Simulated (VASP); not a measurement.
Wanted: the native input for a VASP 6.6.1 run.

```yaml
Task: single point
Functional: r2SCAN
Potentials_or_basis: VASP PAW PBE potentials, release 64 (Pb_d, O)
Cutoff: 520 eV
k_mesh: 8 × 8 × 8
Occupations: gaussian, width 0.1 eV
Spin: no spin polarisation
Dipole_correction: no
Further_INCAR_settings: ALGO = Normal; EDIFF = 1e-06; NBANDS = 35
```

Crystal: PbO2.

```xyz
6
Lattice="-1.8401 1.8401 4.6831 1.8401 -1.8401 4.6831 1.8401 1.8401 -4.6831" Properties=species:S:1:pos:R:3 pbc="T T T"
Pb    0.0000    0.0000    0.0000
Pb    0.0000    1.8401    2.3416
O     0.0000    1.8401    4.2721
O     0.0000    0.0000    1.9306
O     0.0000    1.8401    0.4110
O     0.0000    0.0000    7.4356
```

The input as run:

POSCAR

```
PbO2
1.0
   -1.8401280010      1.8401280010      4.6831100822
    1.8401280010     -1.8401280010      4.6831100822
    1.8401280010      1.8401280010     -4.6831100822
Pb O
2 4
Direct
    0.0000000000      0.0000000000      0.0000000000
    0.7500000000      0.2500000000      0.5000000000
    0.9561225804      0.4561225804      0.5000000000
    0.2061225804      0.2061225804      0.0000000000
    0.5438774196      0.0438774196      0.5000000000
    0.7938774196      0.7938774196      0.0000000000
```

INCAR.step1

```
SYSTEM = PbO2
ALGO     = Normal         ! electronic algorithm
EDIFF    = 1E-4           ! SCF threshold, eV
ENCUT    = 520            ! plane-wave cutoff, eV
GGA      = PE             ! functional
ISMEAR   = 0              ! smearing method
LASPH    = .TRUE.         ! aspherical terms in the spheres
LCHARG   = .FALSE.        ! write CHGCAR
LREAL    = .FALSE.        ! projectors in reciprocal space
LWAVE    = .TRUE.         ! write WAVECAR
NBANDS   = 35             ! bands
NELM     = 100            ! most SCF steps
PREC     = Accurate       ! precision mode
SIGMA    = 0.1            ! smearing width, eV
```

INCAR.step2

```
SYSTEM = PbO2
ALGO     = Normal         ! electronic algorithm
EDIFF    = 1E-6           ! SCF threshold, eV
ENCUT    = 520            ! plane-wave cutoff, eV
ISIF     = 2              ! what is computed and relaxed
ISMEAR   = 0              ! smearing method
ISTART   = 1            
LASPH    = .TRUE.         ! aspherical terms in the spheres
LCHARG   = .FALSE.        ! write CHGCAR
LMIXTAU  = .TRUE.       
LREAL    = .FALSE.        ! projectors in reciprocal space
LWAVE    = .FALSE.        ! write WAVECAR
METAGGA  = R2SCAN         ! meta-GGA
NBANDS   = 35             ! bands
NELM     = 100            ! most SCF steps
PREC     = Accurate       ! precision mode
SIGMA    = 0.1            ! smearing width, eV
```

KPOINTS

```
k-points
0
G
  8 8 8
  0 0 0
```

Potentials or basis: VASP PAW PBE potentials, release 64 (Pb_d, O).

Run with:

```sh
$ cat potpaw_PBE.64/Pb_d/POTCAR potpaw_PBE.64/O/POTCAR > POTCAR
$ cp INCAR.step1 INCAR
$ mpirun -np 1 vasp_std > vasp.out
$ cp INCAR.step2 INCAR
$ mpirun -np 1 vasp_std > vasp.out
```

It gave:

```
Pressure               : 147.0 GPa
Largest force          : 3.191 eV/Å
Band gap on the k mesh : 2.58 eV (least direct gap 4.38 eV)
```

Caveat: the stress differs along the axes, from 142 to 157 GPa; the PAW data sets were made with another functional, which shifts forces and pressure a little; spin-orbit coupling is left out, which moves the levels of the heavy elements.

Run time: 11 min on 1 thread of Intel(R) Xeon(R) Platinum 8259CL CPU @ 2.50GHz (Skylake/Cascade Lake), on a shared host, peak memory 0.32 GiB.
